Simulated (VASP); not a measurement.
Wanted: the native input for a VASP 6.6.1 run.

| Quantity | Value |
| --- | --- |
| Task | single point |
| Functional | PBEsol |
| Potentials or basis | VASP PAW PBE potentials, release 64 (Ni, Ge_d) |
| Cutoff | 520 eV |
| k mesh | 12 × 12 × 4 |
| Occupations | gaussian, width 0.1 eV |
| Spin | no spin polarisation |
| Dipole correction | no |
| Further INCAR settings | ALGO = Fast; EDIFF = 1e-07; NBANDS = 74 |

The structure of Ni7Ge4 lies in POSCAR:

```
Ni7Ge4
1.0
    3.9639869935      0.0000000000      0.0000000000
   -1.9819934967      3.4329134366      0.0000000000
    0.0000000000      0.0000000000      9.9996799007
Ni Ge
7 4
Direct
    0.0000000000      0.0000000000      0.3733640392
    0.0000000000      0.0000000000      0.8784557793
    0.0000000000      0.0000000000      0.1215442207
    0.0000000000      0.0000000000      0.6266359608
    0.6666666667      0.3333333333      0.5000000000
    0.3333333333      0.6666666667      0.2444048823
    0.3333333333      0.6666666667      0.7555951177
    0.6666666667      0.3333333333      0.2437853732
    0.6666666667      0.3333333333      0.7562146268
    0.3333333333      0.6666666667      0.0000000000
    0.3333333333      0.6666666667      0.5000000000
```

The input as run:

INCAR

```
  ALGO = Fast
  EDIFF = 1E-7
  ENCUT = 520
  GGA = PS
  ISIF = 2
  ISMEAR = 0
  LASPH = True
  LCHARG = False
  LREAL = False
  LWAVE = False
  NBANDS = 74
  NELM = 60
  PREC = Accurate
  SIGMA = 0.1
```

KPOINTS

```
k-points
0
Gamma
  12 12 4
```

Potentials or basis: VASP PAW PBE potentials, release 64 (Ni, Ge_d).

Run with:

```sh
$ cat potpaw_PBE.64/Ni/POTCAR potpaw_PBE.64/Ge_d/POTCAR > POTCAR
$ mpirun -np 1 vasp_std > vasp.out
```

Results of the run:

* Pressure: -4.8 GPa
* Largest force: 0.005 eV/Å
* Band gap on the k mesh: zero (bands 63 and 64 overlap by 3.02 eV)

Caveat: the cell stands under tension; the PAW data sets were made with another functional, which shifts forces and pressure a little.

Run time: 22 min on 1 thread of Intel(R) Xeon(R) Processor (Emerald Rapids), with other jobs on the host, peak memory 0.54 GiB.
